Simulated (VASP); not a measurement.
Write the native input for VASP 6.6.1 that does the following.

- Task: single point
- Functional: LDA
- Potentials or basis: VASP PAW LDA potentials, release 64 (Cr_pv, Se, Te)
- Cutoff: 520 eV
- k mesh: 12 × 12 × 1
- Occupations: gaussian, width 0.01 eV
- Spin: no spin polarisation
- Dipole correction: yes
- Further INCAR settings: ALGO = Normal; EDIFF = 1e-06; NBANDS = 19

The structure of CrTeSe lies in POSCAR:

```
CrTeSe
1.0
    3.3515375531      0.0000000000      0.0000000000
   -1.6757687765      2.9025166627      0.0000000000
    0.0000000000      0.0000000000     30.7528300408
Cr Se Te
1 1 1
Direct
    0.3333333333      0.6666666667      0.2954920676
    0.6666666667      0.3333333333      0.3438641267
    0.6666666667      0.3333333333      0.2386117834
```

The input as run:

INCAR

```
ALGO = Normal
DIPOL = 0.5 0.5 0.293
EDIFF = 1E-6
ENCUT = 520
IDIPOL = 3
ISIF = 2
ISMEAR = 0
LASPH = T
LCHARG = F
LDIPOL = T
LREAL = F
LWAVE = F
NBANDS = 19
NELM = 80
PREC = Accurate
SIGMA = 0.01
```

KPOINTS

```
k-points
0
Gamma
  12 12 1
```

Potentials or basis: VASP PAW LDA potentials, release 64 (Cr_pv, Se, Te).

The run is started by

```sh
$ cat potpaw_LDA.64/Cr_pv/POTCAR potpaw_LDA.64/Se/POTCAR potpaw_LDA.64/Te/POTCAR > POTCAR
$ mpirun -np 1 vasp_std > vasp.out
```

Results of the run:

```yaml
Largest_force: 0.368 eV/Å
Band_gap_on_the_k_mesh: 0.54 eV (least direct gap 0.64 eV)
```

Caveat: semilocal functionals underestimate gaps, and a narrow one can read as zero; spin-orbit coupling is left out, which moves the levels of the heavy elements.

Run time: 6.3 min on 1 thread of Oxide Virtual Turin-like Processor, on a shared host, peak memory 0.39 GiB.
